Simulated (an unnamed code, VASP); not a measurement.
## MgTe in VASP and in the unnamed code

The input INCAR:

```
ALGO = Normal
EDIFF = 1E-6
ENCUT = 600
GGA = PS
GGA_COMPAT = F
ISIF = 2
ISMEAR = 0
LASPH = T
LCHARG = F
LREAL = F
LWAVE = F
NBANDS = 46
NELM = 120
PREC = Accurate
SIGMA = 0.01
```

The input KPOINTS:

```
k-points
0
Gamma
  2 2 2
```

POSCAR

```
MgTe
1.0
    9.1414740000      0.0000000000      0.0000000000
    4.5707370000      7.9167487120      0.0000000000
    4.5707370000      2.6389162373      7.4639822656
Mg Te
8 8
Direct
    0.0000000000      0.0000000000      0.0000000000
    0.0000000000      0.0000000000      0.5000000000
    0.0000000000      0.5000000000      0.0000000000
    0.0000000000      0.5000000000      0.5000000000
    0.5000000000      0.0000000000      0.0000000000
    0.5000000000      0.0000000000      0.5000000000
    0.5000000000      0.5000000000      0.0000000000
    0.5000000000      0.5000000000      0.5000000000
    0.3750000000      0.3750000000      0.3750000000
    0.3750000000      0.3750000000      0.8750000000
    0.3750000000      0.8750000000      0.3750000000
    0.3750000000      0.8750000000      0.8750000000
    0.8750000000      0.3750000000      0.3750000000
    0.8750000000      0.3750000000      0.8750000000
    0.8750000000      0.8750000000      0.3750000000
    0.8750000000      0.8750000000      0.8750000000
```

Input for the unnamed code:

```yaml
crystal:
  lattice:
    - [4.570737, 0.0, 0.0]
    - [2.2853685000000006, 3.958374356017474, 0.0]
    - [2.2853685000000006, 1.3194581186724914, 3.7319911328198514]
  atoms:
    - { symbol: Mg, position: [0.0, 0.0, 0.0] }
    - { symbol: Te, position: [0.75, 0.75, 0.7499999999999999] }
  supercell: [2, 2, 2]
kpoints:
  mp_grid:
    grid: [2, 2, 2]
hamiltonian:
  xc: pbesol
scf:
  occupations:
    method: fixed
output:
  core_levels:
    shells:
      Mg: "1s"
    eps_inf: 5.0
```

Alike in both runs: task single point; functional PBEsol; k mesh 2 × 2 × 2; no spin polarisation.

```csv
,VASP,unnamed code
version,VASP 6.6.1,unnamed code
potentials or method,"VASP PAW PBE potentials, release 64 (Mg, Te), cutoff 600 eV","plane waves, PAW"
occupations,"gaussian, width 0.01 eV",fixed
valence electrons in the cell,64,208
```

|  | VASP | unnamed code | unnamed code less VASP |
| --- | --- | --- | --- |
| gap on the k mesh at the Fermi level (eV) | 2.29 | 2.29 | -0.001 |

VASP's potentials were made for PBE, not for PBEsol. VASP's potentials hold 64 valence electrons a cell and the unnamed code's 208, so a difference there can come from the potentials and not from the codes.

The k mesh is coarse, so the values compare programs but aren't converged. Neither program's run includes spin-orbit coupling.
